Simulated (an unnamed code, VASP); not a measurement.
## TiB4: VASP beside the unnamed code

```xyz
5
Lattice="1.5194 -2.5919 0.0000 1.5194 2.5919 0.0000 -0.5352 0.0000 4.8592" Properties=species:S:1:pos:R:3 pbc="T T T"
Ti    0.0000    0.0000    0.0000
B     0.8892   -0.8800    3.2636
B     0.8892    0.8800    3.2636
B     1.6145   -0.8800    1.5956
B     1.6145    0.8800    1.5956
```

Change from the starting cell: the structure that the rattled cell fell into.

Alike in both runs: task relaxation of cell and atoms; functional PBE; dispersion D3(BJ); k mesh 14 × 14 × 8; occupations gaussian, width 0.1 eV; no spin polarisation.

```csv
,VASP,unnamed code
version,VASP 6.6.1,unnamed code
potentials or method,"VASP PAW PBE potentials, release 64 (Ti_sv, B), cutoff 600 eV","scalar-relativistic, plane waves, PAW"
valence electrons in the cell,24,24
```

VASP gave:

| Property | Result |
| --- | --- |
| gap on the k mesh at the Fermi level, each at its own relaxed structure (eV) | none |
| relaxed volume (Å³/atom) | 7.66 |
| relaxed cell length with the largest relative difference (Å) | 3.005 |

Problem. What did the unnamed code give for the same quantities?

Solution. gap on the k mesh at the Fermi level, each at its own relaxed structure (eV): none; relaxed volume (Å³/atom): 7.65; relaxed cell length with the largest relative difference (Å): 3.004.

A gap of «none» marks a metal or a gap that the smearing closes.

Cost of the runs:

- unnamed code: 48 s of wall time on 1 thread of an Intel Xeon Platinum 8488C (Sapphire Rapids), started by `dft run input.yaml --threads 1 --pin off --max-ram 2048MiB --backend cpu --events-out ev --progress --plain --runs-dir out`.

Each time is that of a single run on a shared host, so it is rough. The unnamed code's time covers its whole relaxation, of 4 steps. The unnamed code was a development build.
